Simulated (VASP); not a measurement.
Here is a VASP 6.6.1 calculation.

File INCAR:

```
SYSTEM = LaTe
PREC = Accurate
ENCUT = 520
EDIFF = 1E-8
ISMEAR = -1
SIGMA = 0.08
LREAL = .FALSE.
LASPH = .TRUE.
NELM = 80
ALGO = Normal
ISIF = 2
LWAVE = .FALSE.
LCHARG = .FALSE.
LEFG = .TRUE.
NBANDS = 16
```

File KPOINTS:

```
regular mesh
0
G
  10 10 10
  0 0 0
```

Contents of POSCAR:

```
LaTe
1.0
    0.0000000000      3.2532548457      3.2532548457
    3.2532548457      0.0000000000      3.2532548457
    3.2532548457      3.2532548457      0.0000000000
La Te
1 1
Direct
    0.0000000000      0.0000000000      0.0000000000
    0.5000000000      0.5000000000      0.5000000000
```

Potentials or basis: VASP PAW LDA potentials, release 64 (La, Te).

Command:

```console
$ cat potpaw_LDA.64/La/POTCAR potpaw_LDA.64/Te/POTCAR > POTCAR
$ mpirun -np 1 vasp_std > vasp.out
```

(1) Estimate the band gap on the k mesh.

(2) Estimate the pressure.

Results:

(1) zero (an odd number of electrons rules out a gap without spin polarisation).

(2) -4.1 GPa.

Caveat: the cell stands under tension; spin-orbit coupling is left out, which moves the levels of the heavy elements; an odd number of electrons without spin polarisation forces a metal; a magnetic or distorted state may lie lower.

The VASP run behind this (2 atoms in its input) took 52 s (wall time) on one MPI rank of Intel Xeon 8481C. The host was shared with other jobs, which can slow a run.
